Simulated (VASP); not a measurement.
# ZrF2 (P3m1) in VASP: a series of runs

Runs on ZrF2. Level: PBE+D3(BJ). Tasks: single point, relaxation of cell and atoms.

Program: VASP 6.6.1. These are calculated values, not measurements. Logs are shortened: lines on timing, memory, paths and dates and some standing lists are left out, and cuts for length are marked.

**1. The cell of the first run**

The structure is trigonal, space group P3m1 (No. 156). The conventional cell has a = 3.201 Å, b = 3.201 Å, c = 5.424 Å, α = 90.00°, β = 90.00°, γ = 120.00°. Within 2.5 Å of Zr (site symmetry 3m) lie 4 F at 1.89 to 2.28 Å. Within 3.0 Å of F (site symmetry 3m) lie 3 Zr at 2.28 Å and 3 F at 2.87 Å. F (site symmetry 3m) has 1 Zr at 1.89 Å within 2.5 Å.

**2. Single point, PBE+D3(BJ)**

INCAR reads:

```
SYSTEM = ZrF2
PREC     = Accurate       ! precision mode
ENCUT    = 520            ! plane-wave cutoff, eV
EDIFF    = 1E-6           ! SCF threshold, eV
ISMEAR   = 0              ! smearing method
SIGMA    = 0.02           ! smearing width, eV
LREAL    = .FALSE.        ! projectors in reciprocal space
LASPH    = .TRUE.         ! aspherical terms in the spheres
NELM     = 100            ! most SCF steps
ALGO     = Normal         ! electronic algorithm
ISIF     = 2              ! what is computed and relaxed
LWAVE    = .FALSE.        ! write WAVECAR
LCHARG   = .FALSE.        ! write CHGCAR
GGA      = PE             ! functional
IVDW     = 12             ! dispersion correction
NBANDS   = 20             ! bands
```

KPOINTS reads:

```
regular mesh
0
G
  12 12 8
  0 0 0
```

POSCAR reads:

```
ZrF2
1.0
    3.2013648230      0.0000000000      0.0000000000
   -1.6006824115      2.7724632635      0.0000000000
    0.0000000000      0.0000000000      5.4239694782
Zr F
1 2
Direct
    0.3333333333      0.6666666667      0.1955550934
    0.0000000000      0.0000000000      0.9489690816
    0.3333333333      0.6666666667      0.5446415250
```

Potentials or basis: VASP PAW PBE potentials, release 64 (Zr_sv, F).

Launch:

```bash
$ cat potpaw_PBE.64/Zr_sv/POTCAR potpaw_PBE.64/F/POTCAR > POTCAR
$ mpirun -np 1 vasp_std > vasp.out
```

OUTCAR:

```text
SYSTEM = ZrF2
   PREC = Accurate
   ENCUT = 520
   EDIFF = 1E-6
   ISMEAR = 0
   LREAL = .FALSE.
   LASPH = .TRUE.
   NELM = 100
   ISIF = 2
   GGA = PE
   IVDW = 12
 IVDW          = 12

 ion  position               nearest neighbor table
   1  0.333  0.667  0.196-   3 1.89   2 2.28   2 2.28   2 2.28
   2  0.000  0.000  0.949-   1 2.28   1 2.28   1 2.28
   3  0.333  0.667  0.545-   1 1.89

  LATTYP: Found a hexagonal cell.
 ALAT       =     3.2013648230
 C/A-ratio  =     1.6942678445

  Lattice vectors:

 A1 = (   3.2013648230,   0.0000000000,   0.0000000000)
 A2 = (  -1.6006824115,   2.7724632635,   0.0000000000)
 A3 = (   0.0000000000,   0.0000000000,   5.4239694782)

Analysis of symmetry for initial positions (statically):
=====================================================================
 Subroutine PRICEL returns:
 Original cell was already a primitive cell.

 Routine SETGRP: Setting up the symmetry group for a
 hexagonal supercell.

 Subroutine GETGRP returns: Found  6 space group operations
 (whereof  6 operations were pure point group operations)
 out of a pool of 24 trial point group operations.

The static configuration has the point symmetry C_3v.

Analysis of symmetry for dynamics (positions and initial velocities):
=====================================================================
 Subroutine PRICEL returns:
 Original cell was already a primitive cell.

 Routine SETGRP: Setting up the symmetry group for a
 hexagonal supercell.

 Subroutine GETGRP returns: Found  6 space group operations
 (whereof  6 operations were pure point group operations)
 out of a pool of 24 trial point group operations.

The dynamic configuration has the point symmetry C_3v.

 Subroutine INISYM returns: Found  6 space group operations
 (whereof  6 operations are pure point group operations),
 and found     1 'primitive' translations

----------------------------------------------------------------------------------------

                                     Primitive cell

  volume of cell :      48.1413

  direct lattice vectors                    reciprocal lattice vectors
     3.201364823  0.000000000  0.000000000     0.312366773  0.180345041  0.000000000
    -1.600682412  2.772463264  0.000000000     0.000000000  0.360690081  0.000000000
     0.000000000  0.000000000  5.423969478     0.000000000  0.000000000  0.184366819

  length of vectors
     3.201364823  3.201364823  5.423969478     0.360690081  0.360690081  0.184366819

  position of ions in fractional coordinates (direct lattice)
     0.333333333  0.666666667  0.195555093
     0.000000000  0.000000000  0.948969082
     0.333333333  0.666666667  0.544641525

  ion indices of the primitive-cell ions
   primitive index   ion index
                 1           1
                 2           2
                 3           3

----------------------------------------------------------------------------------------

 KPOINTS: regular mesh

Automatic generation of k-mesh.
 Grid dimensions read from file:
 generate k-points for:   12   12    8

 Generating k-lattice:

  Cartesian coordinates                     Fractional coordinates (reciprocal lattice)
     0.026030564  0.015028753  0.000000000     0.083333333 -0.000000000  0.000000000
     0.000000000  0.030057507  0.000000000     0.000000000  0.083333333  0.000000000
     0.000000000  0.000000000  0.023045852     0.000000000  0.000000000  0.125000000

  Length of vectors
     0.030057507  0.030057507  0.023045852

  Shift w.r.t. Gamma in fractional coordinates (k-lattice)
     0.000000000  0.000000000  0.000000000

 Subroutine IBZKPT returns following result:
 ===========================================

 Found    131 irreducible k-points:

 Following reciprocal coordinates:
            Coordinates               Weight
  0.000000  0.000000  0.000000      1.000000
  0.083333  0.000000  0.000000      6.000000
  0.166667 -0.000000  0.000000      6.000000
  0.250000  0.000000  0.000000      6.000000
  0.333333  0.000000  0.000000      6.000000
  0.416667 -0.000000  0.000000      6.000000
[... 16 lines left out ...]
  0.166667 -0.000000  0.125000      6.000000
  0.000000  0.166667  0.125000      6.000000
 [... further k-points ...]
   k-points           NKPTS =    131   k-points in BZ     NKDIM =    131   number of bands    NBANDS=     20
   number of dos      NEDOS =    301   number of ions     NIONS =      3
   total plane-waves  NPLWV =  23040
   dimension x,y,z NGX =    24 NGY =   24 NGZ =   40
   dimension x,y,z NGXF=    48 NGYF=   48 NGZF=   80
   ions per type =               1   2
   NGX,Y,Z   is equivalent  to a cutoff of  12.46, 12.46, 12.26 a.u.
   NGXF,Y,Z  is equivalent  to a cutoff of  24.93, 24.93, 24.52 a.u.
 SYSTEM =  ZrF2
   PREC   = accura    normal or accurate (medium, high low for compatibility)
   ISTART =      0    job   : 0-new  1-cont  2-samecut
   ICHARG =      2    charge: 1-file 2-atom 10-const
[... 42 lines left out ...]
   NGX = 11   NGY = 11   NGZ = 21

 number of electron      26.0000011 magnetization

 Free energy of the ion-electron system (eV)
  ---------------------------------------------------
  ext. energy  EPLUGINS =         0.00000000
  ---------------------------------------------------
  free energy    TOTEN  =       -20.02417522 eV

  energy without entropy =      -20.02417522  energy(sigma->0) =      -20.02417522

 E-fermi :   4.6288     XC(G=0):  -9.5815

 val. band max:        4.5272684759   @ k =   0.3333   0.3333   0.5000
 cond. band min:       4.8535831611   @ k =   0.1667   0.1667   0.5000
 fundamental gap:      0.3263146853
 Fermi energy:         4.6288231558

 k-point     1 :       0.0000    0.0000    0.0000
  band No.  band energies     occupation
      1     -45.1832      2.00000
      2     -24.3061      2.00000
      3     -22.7520      2.00000
      4     -22.7520      2.00000
      5     -20.4328      2.00000
      6     -18.6114      2.00000
[... 12 lines left out ...]
     19      10.6876      0.00000
     20      14.9883      0.00000

 k-point     2 :       0.0833    0.0000    0.0000
  band No.  band energies     occupation
      1     -45.1766      2.00000
      2     -24.2905      2.00000
      3     -22.8287      2.00000
      4     -22.7642      2.00000
      5     -20.3997      2.00000
      6     -18.6163      2.00000
[... 12 lines left out ...]
     19      11.1539      0.00000
     20      15.0687      0.00000

 k-point     3 :       0.1667   -0.0000    0.0000
  band No.  band energies     occupation
      1     -45.1588      2.00000
      2     -24.2471      2.00000
      3     -23.0268      2.00000
      4     -22.7971      2.00000
      5     -20.3187      2.00000
      6     -18.6307      2.00000
[... 12 lines left out ...]
     19      12.2089      0.00000
     20      15.2636      0.00000

 k-point     4 :       0.2500    0.0000    0.0000
  band No.  band energies     occupation
      1     -45.1342      2.00000
      2     -24.1859      2.00000
      3     -23.2777      2.00000
      4     -22.8417      2.00000
      5     -20.2251      2.00000
      6     -18.6538      2.00000
[... 12 lines left out ...]
     19      13.4197      0.00000
     20      15.4734      0.00000

 k-point     5 :       0.3333    0.0000    0.0000
  band No.  band energies     occupation
      1     -45.1095      2.00000
      2     -24.1208      2.00000
      3     -23.5132      2.00000
      4     -22.8858      2.00000
      5     -20.1452      2.00000
      6     -18.6799      2.00000
[... 12 lines left out ...]
     19      14.3696      0.00000
     20      15.5809      0.00000
[... 353 lines left out ...]
      6     -18.6278      2.00000
[... 12 lines left out ...]
     19      11.0034      0.00000
     20      15.1942      0.00000

 k-point    22 :       0.0000    0.0833    0.1250
  band No.  band energies     occupation
      1     -45.1766      2.00000
      2     -24.2946      2.00000
      3     -22.8285      2.00000
      4     -22.7641      2.00000
      5     -20.3832      2.00000
      6     -18.6278      2.00000
[... 12 lines left out ...]
     19      11.0065      0.00000
     20      15.1865      0.00000

 k-point    23 :       0.1667   -0.0000    0.1250
  band No.  band energies     occupation
      1     -45.1587      2.00000
      2     -24.2510      2.00000
      3     -23.0265      2.00000
      4     -22.7971      2.00000
      5     -20.3047      2.00000
      6     -18.6402      2.00000
[... 12 lines left out ...]
     19      11.9862      0.00000
     20      15.5074      0.00000

 k-point    24 :       0.0000    0.1667    0.1250
  band No.  band energies     occupation
      1     -45.1587      2.00000
      2     -24.2509      2.00000
      3     -23.0265      2.00000
      4     -22.7971      2.00000
      5     -20.3048      2.00000
      6     -18.6400      2.00000
[... 12 lines left out ...]
     19      12.0242      0.00000
     20      15.4449      0.00000

 [... further k-points ...]

------------------------ aborting loop because EDIFF is reached ----------------------------------------

 Edisp (eV)   -0.47115

 E8    (eV) :    -0.2003

  FORCE on cell =-STRESS in cart. coord.  units (eV):
  Direction    XX          YY          ZZ          XY          YZ          ZX
  --------------------------------------------------------------------------------------
  -------------------------------------------------------------------------------------
  Total      -0.02539    -0.02539     0.26003     0.00000     0.00000    -0.00000
  in kB      -0.84498    -0.84498     8.65400     0.00000     0.00000    -0.00000
  external pressure =        2.32 kB  Pullay stress =        0.00 kB

 VOLUME and BASIS-vectors are now :
 -----------------------------------------------------------------------------
  energy-cutoff  :      520.00
  volume of cell :       48.14
      direct lattice vectors                 reciprocal lattice vectors
     3.201364823  0.000000000  0.000000000     0.312366773  0.180345041  0.000000000
    -1.600682412  2.772463264  0.000000000     0.000000000  0.360690081  0.000000000
     0.000000000  0.000000000  5.423969478     0.000000000  0.000000000  0.184366819

 POSITION                                       TOTAL-FORCE (eV/Angst)
 -----------------------------------------------------------------------------------
     -0.00000      1.84831      1.06068         0.000000      0.000000     -0.147044
      0.00000      0.00000      5.14718        -0.000000      0.000000     -0.021191
     -0.00000      1.84831      2.95412        -0.000000     -0.000000      0.168235
 -----------------------------------------------------------------------------------
    total drift:                                0.000001     -0.000000     -0.000184

  FREE ENERGIE OF THE ION-ELECTRON SYSTEM (eV)
  ---------------------------------------------------
  free  energy   TOTEN  =       -20.4953290856 eV

  energy  without entropy=      -20.4953290856  energy(sigma->0) =      -20.49532909
```

It took 68 s on 1 thread of Intel Xeon Platinum 8488C (Sapphire Rapids), shared host; peak memory 0.25 GiB.

Results:

```
Free energy                : -20.4953 eV
Pressure                   : 0.2 GPa
Largest force              : 0.168 eV/Å
Band gap on the k mesh     : 0.33 eV (least direct gap 0.81 eV)
Dispersion energy per atom : -0.157 eV
```

Forces in eV/Å, atoms in the order of the input:
```
Zr   0.000  0.000 -0.147
F    0.000  0.000 -0.021
F    0.000  0.000  0.168
```

**3. Relaxation of cell and atoms, PBE+D3(BJ)**

This run uses another cell than the first one, of 16.01 Å³/atom.

INCAR reads:

```
PREC = Accurate
ENCUT = 600
EDIFF = 1E-6
ISMEAR = 0
SIGMA = 0.02
LREAL = False
LASPH = True
NELM = 100
ALGO = Normal
ISIF = 3
LWAVE = False
LCHARG = False
GGA = PE
IVDW = 12
IBRION = 2
NSW = 100
EDIFFG = -0.01
```

KPOINTS reads:

```
regular mesh
0
Gamma
  12 12 8
```

POSCAR reads:

```
ZrF2
1.0
    3.2066212355      0.0000000000      0.0000000000
   -1.6033106177      2.7770154503      0.0000000000
    0.0000000000      0.0000000000      5.3938846774
Zr F
1 2
Direct
    0.3333333333      0.6666666667      0.1949696298
    0.0000000000      0.0000000000      0.9481445888
    0.3333333333      0.6666666667      0.5460514814
```

Potentials or basis: VASP PAW PBE potentials, release 64 (Zr_sv, F).

Launch:

```bash
$ cat potpaw_PBE.64/Zr_sv/POTCAR potpaw_PBE.64/F/POTCAR > POTCAR
$ mpirun -np 1 vasp_std > vasp.out
```

Wall time 14 min (1 thread of Intel Xeon Platinum 8488C (Sapphire Rapids), shared host); peak memory 0.3 GiB.

Results (log left out):

* Free energy: -20.4998 eV
* Relaxed volume: 15.91 Å³/atom
* Relaxed cell: a = 3.202 Å, b = 3.202 Å, c = 5.377 Å, α = 90.00°, β = 90.00°, γ = 120.00°
* Space group after relaxing (to 0.1 Å): P3m1 (No. 156)
* Energy gained by relaxing: 0.3 meV/atom
* Ionic steps: 15
* Pressure after relaxing: 0.0 GPa
* Largest force after relaxing: 0.005 eV/Å
* Band gap on the k mesh: 0.33 eV (least direct gap 0.81 eV)
* Dispersion energy per atom: -0.159 eV

Forces on the atoms (eV/Å):
```
Zr   0.000  0.000  0.005
F    0.000  0.000 -0.005
F    0.000  0.000  0.000
```

Stress tensor (GPa, compression positive):
```
-0.02  0.00  0.00
 0.00 -0.02  0.00
 0.00  0.00  0.06
```

Step by step:
```
step  energy change (eV)  largest force (eV/Å)  pressure (GPa)  volume (Å³)
   1              0.0000                0.1602            0.15        48.03
   2              0.0029                0.4007           -1.08        48.14
   3             -0.0005                0.0262           -0.19        48.06
   4             -0.0006                0.0266           -0.09        47.95
   5             -0.0007                0.0270            0.05        47.82
   6             -0.0007                0.0199            0.01        47.82
   7             -0.0007                0.0169            0.02        47.82
   8             -0.0007                0.0196           -0.10        47.83
   9             -0.0007                0.0012           -0.04        47.82
  10             -0.0007                0.0006           -0.04        47.81
  11             -0.0008                0.0046           -0.04        47.79
  12             -0.0008                0.0125           -0.04        47.74
  13             -0.0007                0.0548            0.13        47.67
  14             -0.0008                0.0050            0.02        47.72
  15             -0.0008                0.0049            0.00        47.73
```

Final structure:
```
Zr F
1.0
     3.20154    0.00000    0.00000
    -1.60077    2.77262    0.00000
     0.00000    0.00000    5.37684
Zr F
1 2
Direct
  0.33333 0.66667 0.19463
  0.00000 0.00000 0.94659
  0.33333 0.66667 0.54795
```

Levels at points of the mesh, in eV from the valence-band top:
```tsv
k point	band 11	band 12	band 13	band 14	band 15	band 16
(0.00, 0.00, 0.00)	-4.90	-4.90	-1.81	1.15	1.15	3.42
(0.50, 0.00, 0.00)	-5.76	-5.12	-1.19	1.49	3.65	4.56
(0.00, 0.00, 0.50)	-4.88	-4.88	-1.72	1.15	1.15	3.77
(0.50, 0.00, 0.50)	-5.54	-4.99	-1.16	1.60	3.64	4.55
```

**4. Single point, PBE+D3(BJ)**

This run uses another cell than the first one, of 15.78 Å³/atom.

INCAR reads:

```
PREC = Accurate
ENCUT = 520
EDIFF = 1E-6
ISMEAR = 0
SIGMA = 0.1
LREAL = False
LASPH = True
NELM = 100
ALGO = Normal
ISIF = 2
LWAVE = False
LCHARG = False
GGA = PE
IVDW = 12
NBANDS = 20
```

KPOINTS reads:

```
Automatic mesh
0
Gamma
  6 6 4
```

POSCAR reads:

```
ZrF2
1.0
    3.3180000000      0.0000000000      0.0000000000
   -1.6590000000      2.8734722900      0.0000000000
    0.0000000000      0.0000000000      4.9656436100
Zr F
1 2
Direct
    0.3333333300      0.6666666700      0.1394734900
    0.0000000000      0.0000000000      0.0000000000
    0.3333333300      0.6666666700      0.5496922100
```

Launch:

```bash
$ cat potpaw_PBE.64/Zr_sv/POTCAR potpaw_PBE.64/F/POTCAR > POTCAR
$ mpirun -np 1 vasp_std > vasp.out
```

Wall time 24 s (1 thread of Intel Xeon Platinum 8488C (Sapphire Rapids), shared host); peak memory 0.19 GiB.

The run converged. Its results:

| Item | Value |
| --- | --- |
| Free energy | -19.3422 eV |
| Pressure | 12.9 GPa |
| Largest force | 4.279 eV/Å |
| Band gap on the k mesh | 0.55 eV (least direct gap 0.76 eV) |
| Dispersion energy per atom | -0.161 eV |

Forces on the atoms (eV/Å):
```
Zr   0.000  0.000  4.279
F    0.000  0.000 -3.344
F    0.000  0.000 -0.935
```

Stress tensor (GPa, compression positive):
```
23.83  0.00  0.00
 0.00 23.83  0.00
 0.00  0.00 -9.02
```

Levels at points of the mesh, in eV from the valence-band top:
| k point | band 9 | band 10 | band 11 | band 12 | band 13 | band 14 | band 15 | band 16 | band 17 | band 18 |
| --- | --- | --- | --- | --- | --- | --- | --- | --- | --- | --- |
| (0.00, 0.00, 0.00) | -9.35 | -6.42 | -5.27 | -5.27 | -0.86 | 1.44 | 1.44 | 2.32 | 3.91 | 3.91 |
| (0.50, 0.00, 0.00) | -8.75 | -6.29 | -6.28 | -5.45 | -0.22 | 0.55 | 2.29 | 2.35 | 4.06 | 5.59 |
| (0.00, 0.00, 0.50) | -9.56 | -6.81 | -5.31 | -5.31 | -0.40 | 1.58 | 1.58 | 3.36 | 3.95 | 3.95 |
| (0.50, 0.00, 0.50) | -8.85 | -6.83 | -6.22 | -5.46 | -0.17 | 0.81 | 2.47 | 3.68 | 4.07 | 5.85 |

Caveat: the cell stands under pressure; forces of over 1 eV/Å act on the atoms, so gaps and moduli don't describe the material at rest.

**5. Overview**

```tsv
task	cell	k mesh	cutoff (eV)	smearing	gap on the mesh (eV)	pressure (GPa)	largest force (eV/Å)
single point	a = 3.201, b = 3.201, c = 5.424 Å, angles 90.0, 90.0, 120.0°, 3 atoms, atomic positions A	12 × 12 × 8	520	gaussian 0.02 eV	0.33	0.2	0.17
relaxation of cell and atoms	relaxed from a = 3.207, b = 3.207, c = 5.394 Å, angles 90.0, 90.0, 120.0°, 3 atoms, atomic positions A	12 × 12 × 8	600	gaussian 0.02 eV	0.33	0.0	-
single point	a = 3.318, b = 3.318, c = 4.966 Å, angles 90.0, 90.0, 120.0°, 3 atoms, atomic positions B	6 × 6 × 4	520	gaussian 0.1 eV	0.55	12.9	4.28
```

Alike in all rows: level PBE+D3(BJ); potentials or basis VASP PAW PBE potentials, release 64 (Zr_sv, F); no spin polarisation.

Caveats: the cell stands under pressure (at least some runs); forces of over 1 eV/Å act on the atoms, so gaps and moduli don't describe the material at rest (at least some runs).

Total energies depend on the potentials used, so only differences within one code and one set of settings carry meaning.
